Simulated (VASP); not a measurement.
Input of a VASP 6.6.1 run:

The input INCAR:

```
ALGO = Normal
EDIFF = 1E-6
ENCUT = 520
GGA = PE
GGA_COMPAT = F
ISIF = 2
ISMEAR = -1
IVDW = 12
LASPH = T
LCHARG = F
LREAL = F
LWAVE = F
NBANDS = 33
NELM = 120
PREC = Accurate
SIGMA = 0.05
```

KPOINTS

```
k-points
0
Gamma
  1 1 1
```

Contents of POSCAR:

```
H10SO4
1.0
    6.1622400000      0.0000000000      0.0000000000
    0.0000000000      6.1622400000      0.0000000000
    0.0000000000      0.0000000000      6.1622400000
O H S
4 10 1
Direct
    0.7505225373      0.2563029028      0.4235472815
    0.7641377162      0.8703490938      0.6649043205
    0.5633341123      0.0610492289      1.0689457081
    0.3976638365      0.5622143896      0.4841745859
    0.7052954770      0.1180414914      0.4873390196
    0.6488225061      0.3690541102      0.4626077530
    0.7094498105      0.9002895051      0.8157423275
    0.6377226463      0.7990925378      0.5956275640
    0.6646933583      0.1494910941      1.1685361167
    0.4197337332      0.1182037701      1.0545191359
    0.3044509789      0.5224885756      0.5926254089
    0.3157942566      0.5536947603      0.3539459677
   -0.0406508023      0.5686893078      0.7952627616
    0.0181589811      0.2642545568      0.7368424469
    0.0875980163      0.4095588617      0.8734323882
```

Potentials or basis: VASP PAW PBE potentials, release 64 (O, H, S).

Command:

```console
$ cat potpaw_PBE.64/O/POTCAR potpaw_PBE.64/H/POTCAR potpaw_PBE.64/S/POTCAR > POTCAR
$ mpirun -np 1 vasp_gam > vasp.out
```

**Question.** Estimate the pressure.

**Answer.** 0.8 GPa.

**Question.** Predict the dispersion energy per atom.

**Answer.** -0.029 eV.

Forces in eV/Å, atoms in the order of the input:
```
O    0.845 -0.260 -0.763
O   -0.925 -0.280  0.669
O    1.884 -0.475  0.159
O    3.276  1.192 -2.013
H    0.147  0.063  0.595
H   -0.739  0.271  0.181
H    0.146  0.218 -0.723
H    0.389 -0.098  0.182
H   -1.542 -0.288 -0.586
H   -0.303  0.668  0.295
H   -2.460 -1.103  3.131
H   -0.540  0.045 -1.098
H   -0.189  0.095 -0.128
H   -0.615 -0.869 -0.961
S    0.625  0.821  1.060
```

Caveat: the k points lie up to 1.02 Å⁻¹ apart, too coarse for converged energies, forces and pressures; the atoms stand as in a frame of molecular dynamics.

Timing: the PBE+D3(BJ) single point behind this (15 atoms in its input) needed 23 s (wall time) on one MPI rank of Intel Xeon 8259CL. The host was shared with other jobs.
